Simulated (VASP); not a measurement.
Here is a VASP 6.6.1 calculation.

File INCAR:

```
PREC = Accurate ; ENCUT = 600
EDIFF = 1E-6 ; ISMEAR = 0
SIGMA = 0.1 ; LREAL = F
LASPH = T ; NELM = 100
ALGO = Fast ; ISIF = 3
LWAVE = F ; LCHARG = F
GGA = PE ; IBRION = 2
NSW = 100 ; EDIFFG = -0.01
```

Contents of KPOINTS:

```
regular mesh
0
Gamma
  21 21 6
```

File POSCAR:

```
Co
1.0
    2.4308976727      0.0000000000      0.0000000000
   -1.2154488364      2.1052191386      0.0000000000
    0.0000000000      0.0000000000      8.3860746888
Co
4
Direct
    0.3333333333      0.6666666667      0.1164308726
    0.6666666667      0.3333333333      0.6164308726
    0.3333333333      0.6666666667      0.3835691274
    0.6666666667      0.3333333333      0.8835691274
```

Potentials or basis: VASP PAW PBE potentials, release 64 (Co).

Command:

```sh
$ cat potpaw_PBE.64/Co/POTCAR > POTCAR
$ mpirun -np 1 vasp_std > vasp.out
```

Problem. Predict the space group after relaxing (to 0.1 Å).

Solution. P6_3/mmc (No. 194).

Problem. Estimate the relaxed cell.

Solution. a = 2.426 Å, b = 2.426 Å, c = 8.374 Å, α = 90.00°, β = 90.00°, γ = 120.00°.

The path:
```tsv
step	energy change (eV)	largest force (eV/Å)	pressure (GPa)	volume (Å³)
1	0.0000	0.0377	-1.02	42.92
2	-0.0002	0.0230	1.50	42.49
3	-0.0008	0.0312	0.38	42.68
4	-0.0008	0.0326	0.03	42.73
5	-0.0008	0.0312	0.03	42.72
6	-0.0008	0.0298	-0.07	42.70
7	-0.0008	0.0298	0.21	42.69
8	-0.0008	0.0308	0.07	42.69
9	-0.0009	0.0011	0.10	42.70
```

Caveat: the highest band is partly filled, so the run has too few bands; the run has no spin polarisation. Spin polarisation is off, so any magnetic state and its effect on volume and gap are missing.

Cost: the PBE cell relaxation behind this (4 atoms in its input) took 15 min on one MPI rank of Intel Xeon Platinum 8375C (Ice Lake). The host was shared with other jobs.
